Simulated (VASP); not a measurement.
# InSb (P1) in VASP: single point with PBE

Aim: the single point of InSb with PBE.

Everything below comes from runs of VASP 6.6.1. Logs are shortened: lines on timing, memory, paths and dates and some standing lists are left out, and cuts for length are marked.

## 1. The cell of the first run

The typed cell holds 4 atoms: a = 5.860 Å, b = 5.909 Å, c = 3.252 Å, α = 90.28°, β = 91.95°, γ = 90.23°.

## 2. Single point, PBE (atoms moved at random and the cell strained at random)

File INCAR:

```
SYSTEM = InSb
ALGO = Normal ; EDIFF = 1E-7
ENCUT = 520 ; GGA = PE
ISIF = 2 ; ISMEAR = 0
LASPH = .True. ; LCHARG = .False.
LREAL = .False. ; LWAVE = .False.
NBANDS = 26 ; NELM = 100
PREC = Accurate ; SIGMA = 0.1
```

File KPOINTS:

```
k-points
0
Gamma
  6 6 10
  0 0 0
```

File POSCAR:

```
InSb
1.0
    5.8595943908     -0.0120408515     -0.1005347480
   -0.0120766135      5.9090717055     -0.0148073365
   -0.0547213077     -0.0080358025      3.2514192437
In Sb
2 2
Direct
    0.0028042434      0.0066341898      0.0101768982
    0.4908034277      0.4931787652      0.9855535168
   -0.0010512680      0.5047063651      0.2522785669
    0.4941219100     -0.0044030648      0.7449950991
```

Potentials or basis: VASP PAW PBE potentials, release 64 (In_d, Sb).

The run is started by

```console
cat potpaw_PBE.64/In_d/POTCAR potpaw_PBE.64/Sb/POTCAR > POTCAR
mpirun -np 1 vasp_std > vasp.out
```

OUTCAR:

```text
SYSTEM = InSb
   EDIFF = 1E-7
   ENCUT = 520
   GGA = PE
   ISIF = 2
   ISMEAR = 0
   LASPH = .True.
   LREAL = .False.
   NELM = 100
   PREC = Accurate

 ion  position               nearest neighbor table
   1  0.003  0.007  0.010-   4 3.03   3 3.04   3 3.07   4 3.08   4 3.68   3 3.85   3 3.85   4 3.88

   2  0.491  0.493  0.986-   4 3.04   3 3.04   3 3.07   4 3.07   3 3.68   4 3.85   4 3.85   3 3.88

   3  0.999  0.505  0.252-   2 3.04   1 3.04   1 3.07   2 3.07   2 3.68   1 3.85   1 3.85   2 3.88

   4  0.494  0.996  0.745-   1 3.03   2 3.04   2 3.07   1 3.08   1 3.68   2 3.85   2 3.85   1 3.88

  LATTYP: Found a triclinic cell.
 ALAT       =     6.6049245028
 B/A-ratio  =     0.4923431930
 C/A-ratio  =     0.8946510435
 COS(alpha) =     0.0049422035
 COS(beta)  =     0.0060312265
 COS(gamma) =     0.4622000748

  Lattice vectors:

 A1 = (   5.8048730831,  -0.0200766540,   3.1508844957)
 A2 = (  -0.0547213077,  -0.0080358025,   3.2514192437)
 A3 = (   0.0120766135,  -5.9090717055,   0.0148073365)

Analysis of symmetry for initial positions (statically):
=====================================================================
 Subroutine PRICEL returns:
 Original cell was already a primitive cell.

 Routine SETGRP: Setting up the symmetry group for a
 triclinic supercell.

 Subroutine GETGRP returns: Found  1 space group operations
 (whereof  1 operations were pure point group operations)
 out of a pool of  2 trial point group operations.

The static configuration has the point symmetry C_1 .

Analysis of symmetry for dynamics (positions and initial velocities):
=====================================================================
 Subroutine PRICEL returns:
 Original cell was already a primitive cell.

 Routine SETGRP: Setting up the symmetry group for a
 triclinic supercell.

 Subroutine GETGRP returns: Found  1 space group operations
 (whereof  1 operations were pure point group operations)
 out of a pool of  2 trial point group operations.

The dynamic configuration has the point symmetry C_1 .

 Subroutine INISYM returns: Found  1 space group operations
 (whereof  1 operations are pure point group operations),
 and found     1 'primitive' translations

----------------------------------------------------------------------------------------

                                     Primitive cell

  volume of cell :     112.5459

  direct lattice vectors                    reciprocal lattice vectors
     5.859594391 -0.012040851 -0.100534748     0.170710317  0.000356089  0.002873931
    -0.012076613  5.909071705 -0.014807337     0.000355035  0.169233108  0.000424231
    -0.054721308 -0.008035802  3.251419244     0.005280025  0.000781717  0.307648795

  length of vectors
     5.860469149  5.909102599  3.251889619     0.170734878  0.169234012  0.307695094

  position of ions in fractional coordinates (direct lattice)
     0.002804243  0.006634190  0.010176898
     0.490803428  0.493178765  0.985553517
     0.998948732  0.504706365  0.252278567
     0.494121910  0.995596935  0.744995099

  ion indices of the primitive-cell ions
   primitive index   ion index
                 1           1
                 2           2
                 3           3
                 4           4

----------------------------------------------------------------------------------------

 KPOINTS: k-points

Automatic generation of k-mesh.
 Grid dimensions read from file:
 generate k-points for:    6    6   10

 Generating k-lattice:

  Cartesian coordinates                     Fractional coordinates (reciprocal lattice)
     0.028451720  0.000059348  0.000478988     0.166666667 -0.000000000  0.000000000
     0.000059172  0.028205518  0.000070705     0.000000000  0.166666667 -0.000000000
     0.000528003  0.000078172  0.030764879     0.000000000  0.000000000  0.100000000

  Length of vectors
     0.028455813  0.028205669  0.030769509

  Shift w.r.t. Gamma in fractional coordinates (k-lattice)
     0.000000000  0.000000000  0.000000000

 Subroutine IBZKPT returns following result:
 ===========================================

 Found    184 irreducible k-points:

 Following reciprocal coordinates:
            Coordinates               Weight
  0.000000  0.000000  0.000000      1.000000
  0.166667  0.000000  0.000000      2.000000
  0.333333 -0.000000  0.000000      2.000000
  0.500000  0.000000  0.000000      1.000000
 -0.000000  0.166667 -0.000000      2.000000
  0.166667  0.166667  0.000000      2.000000
[... 16 lines left out ...]
  0.333333 -0.000000  0.100000      2.000000
  0.500000 -0.000000  0.100000      2.000000
 [... further k-points ...]
   k-points           NKPTS =    184   k-points in BZ     NKDIM =    184   number of bands    NBANDS=     26
   number of dos      NEDOS =    301   number of ions     NIONS =      4
   total plane-waves  NPLWV =  55296
   dimension x,y,z NGX =    48 NGY =   48 NGZ =   24
   dimension x,y,z NGXF=    96 NGYF=   96 NGZF=   48
   ions per type =               2   2
   NGX,Y,Z   is equivalent  to a cutoff of  13.62, 13.50, 12.27 a.u.
   NGXF,Y,Z  is equivalent  to a cutoff of  27.23, 27.01, 24.54 a.u.
 SYSTEM =  InSb
   PREC   = accura    normal or accurate (medium, high low for compatibility)
   ISTART =      0    job   : 0-new  1-cont  2-samecut
   ICHARG =      2    charge: 1-file 2-atom 10-const
   ISPIN  =      1    spin polarized calculation?
   LNONCOLLINEAR =      F non collinear calculations
   LSORBIT =      F    spin-orbit coupling
   LASPH  =      T    aspherical Exc in radial PAW
   ENCUT  =  520.0 eV  38.22 Ry    6.18 a.u.  10.90 10.99  6.05*2*pi/ulx,y,z
   NELM   =    100;   NELMIN=  2; NELMDL= -5     # of ELM steps
   EDIFF  = 0.1E-06   stopping-criterion for ELM
   LREAL  =      F    real-space projection
   EDIFFG = 0.1E-05   stopping-criterion for IOM
   NSW    =      0    number of steps for IOM
   IBRION =     -1    ionic relax: 0-MD 1-quasi-New 2-CG
   NFREE  =      0    steps in history (QN), initial steepest desc. (CG)
   ISIF   =      2    stress and relaxation
   ISYM   =      2    0-nonsym 1-usesym 2-fastsym
   POTIM  = 0.5000    time-step for ionic-motion
   TEBEG  =    0.0;   TEEND  =   0.0 temperature during run
   PSTRESS=    0.0 pullay stress
   NELECT =      36.0000    total number of electrons
   NUPDOWN=      -1.0000    fix difference up-down
   EMIN   =  10.00;   EMAX   =-10.00  energy-range for DOS
   EFERMI =   0.00;   METHOD = LEGACY
   ISMEAR =     0;   SIGMA  =   0.10  broadening in eV -4-tet -1-fermi 0-gaus
   EFERMI_NEDOS =   21; number of points for ismear=-14 and -15
   IALGO  =     38    algorithm
   IMIX   =      4    mixing-type and parameters
     AMIX     =   0.40;   BMIX     =  1.00
     AMIX_MAG =   1.60;   BMIX_MAG =  1.00
  volume/ion in A,a.u.               =      28.14       189.87
  Fermi-wavevector in a.u.,A,eV,Ry     =   1.119607  2.115751 17.055183  1.253521
  Thomas-Fermi vector in A             =   2.256248
   LORBIT       =      0    0 simple, 1 ext, 2 COOP (PROOUT), +10 PAW based schemes
   GGA     = PE    functional components
   LHFCALC =     F    Hartree Fock is set to
   AEXX    =    0.0000 exact exchange contribution
   IVDW    =     0    specifies the selected vdW correction
   LEPSILON=     F    determine dielectric tensor
   LRPA    =     F    only Hartree local field effects (RPA)
 non-spin polarized calculation
 Gauss-broadening in eV      SIGMA  =   0.10
  energy-cutoff  :      520.00
  volume of cell :      112.55
 maximum number of plane-waves:      3057
 NGX is ok and might be reduce to    48
   NGX = 21   NGY = 21   NGZ = 13

 number of electron      36.0000001 magnetization

 Free energy of the ion-electron system (eV)
  ---------------------------------------------------
  ext. energy  EPLUGINS =         0.00000000
  ---------------------------------------------------
  free energy    TOTEN  =       -13.34438518 eV

  energy without entropy =      -13.33492359  energy(sigma->0) =      -13.33965439

 E-fermi :   7.1821     XC(G=0):  -9.8957

 val. band max:        7.1693561951   @ k =  -0.0000   0.5000   0.2000
 cond. band min:       7.2036353730   @ k =   0.1667  -0.1667   0.2000
 fundamental gap:      0.0342791778
 Fermi energy:         7.1821351568

 k-point     1 :       0.0000    0.0000    0.0000
  band No.  band energies     occupation
      1      -7.5995      2.00000
      2      -7.5618      2.00000
      3      -7.5072      2.00000
      4      -7.3784      2.00000
      5      -7.3616      2.00000
      6      -7.2950      2.00000
[... 18 lines left out ...]
     25      15.4359      0.00000
     26      16.0095      0.00000

 k-point     2 :       0.1667    0.0000    0.0000
  band No.  band energies     occupation
      1      -7.5960      2.00000
      2      -7.5636      2.00000
      3      -7.4941      2.00000
      4      -7.3735      2.00000
      5      -7.3672      2.00000
      6      -7.3010      2.00000
[... 18 lines left out ...]
     25      15.0465      0.00000
     26      15.3864      0.00000

 k-point     3 :       0.3333   -0.0000    0.0000
  band No.  band energies     occupation
      1      -7.5874      2.00000
      2      -7.5688      2.00000
      3      -7.4606      2.00000
      4      -7.3860      2.00000
      5      -7.3597      2.00000
      6      -7.3172      2.00000
[... 18 lines left out ...]
     25      14.3024      0.00000
     26      14.6075      0.00000

 k-point     4 :       0.5000    0.0000    0.0000
  band No.  band energies     occupation
      1      -7.5783      2.00000
      2      -7.5763      2.00000
      3      -7.4252      2.00000
      4      -7.4139      2.00000
      5      -7.3434      2.00000
      6      -7.3347      2.00000
[... 18 lines left out ...]
     25      13.7226      0.00000
     26      13.9216      0.00000
[... 496 lines left out ...]
      1      -7.5632      2.00000
      2      -7.5281      2.00000
      3      -7.4870      2.00000
      4      -7.3712      2.00000
      5      -7.3658      2.00000
      6      -7.3032      2.00000
[... 18 lines left out ...]
     25      14.1426      0.00000
     26      14.9140      0.00000

 k-point    23 :       0.3333   -0.0000    0.1000
  band No.  band energies     occupation
      1      -7.5542      2.00000
      2      -7.5337      2.00000
      3      -7.4545      2.00000
      4      -7.3844      2.00000
      5      -7.3575      2.00000
      6      -7.3165      2.00000
[... 18 lines left out ...]
     25      14.1719      0.00000
     26      14.2673      0.00000

 k-point    24 :       0.5000   -0.0000    0.1000
  band No.  band energies     occupation
      1      -7.5442      2.00000
      2      -7.5420      2.00000
      3      -7.4217      2.00000
      4      -7.4107      2.00000
      5      -7.3417      2.00000
      6      -7.3330      2.00000
[... 18 lines left out ...]
     25      13.5696      0.00000
     26      13.8629      0.00000

 [... further k-points ...]

------------------------ aborting loop because EDIFF is reached ----------------------------------------

  FORCE on cell =-STRESS in cart. coord.  units (eV):
  Direction    XX          YY          ZZ          XY          YZ          ZX
  --------------------------------------------------------------------------------------
  -------------------------------------------------------------------------------------
  Total        0.6027626      0.3539004      0.3225690      0.0962450      0.0893675     -0.0015701
  in kB        8.5807874      5.0380426      4.5920167      1.3701207      1.2722147     -0.0223518
  external PRESSURE =       6.0702822 kB  Pullay stress =       0.0000000 kB

 VOLUME and BASIS-vectors are now :
 -----------------------------------------------------------------------------
  energy-cutoff  :      520.00
  volume of cell :      112.55
      direct lattice vectors                 reciprocal lattice vectors
     5.859594391 -0.012040851 -0.100534748     0.170710317  0.000356089  0.002873931
    -0.012076613  5.909071705 -0.014807337     0.000355035  0.169233108  0.000424231
    -0.054721308 -0.008035802  3.251419244     0.005280025  0.000781717  0.307648795

 POSITION                                       TOTAL-FORCE (eV/Angst)
 -----------------------------------------------------------------------------------
      0.01579      0.03909      0.03271        -0.088057     -0.046161      0.016144
      2.81602      2.90040      3.14780         0.077721      0.055432     -0.013966
      5.83353      2.96829      0.71236        -0.084109      0.027090      0.086026
      2.84256      5.87112      2.35787         0.094445     -0.036360     -0.088205
 -----------------------------------------------------------------------------------
    total drift:                                0.000489      0.000071      0.000381

  FREE ENERGIE OF THE ION-ELECTRON SYSTEM (eV)
  ---------------------------------------------------
  free  energy   TOTEN  =       -13.3443851813 eV

  energy  without entropy=      -13.3349235933  energy(sigma->0) =      -13.33965439
```

Run time: 5.9 min. Hardware: 1 thread of Intel Xeon Platinum 8375C at 2.90GHz (Ice Lake), shared host; peak memory 0.57 GiB.

Results:

```
Free energy            : -13.3444 eV
Pressure               : 0.6 GPa
Largest force          : 0.134 eV/Å
Band gap on the k mesh : zero (bands 18 and 19 overlap by 2.89 eV)
```

Forces in eV/Å, atoms in the order of the input:
```
In  -0.088 -0.046  0.016
In   0.078  0.055 -0.014
Sb  -0.084  0.027  0.086
Sb   0.094 -0.036 -0.088
```

Caveat: the cell differs from its parent crystal (atoms moved at random and the cell strained at random); spin-orbit coupling is left out, which moves the levels of the heavy elements.
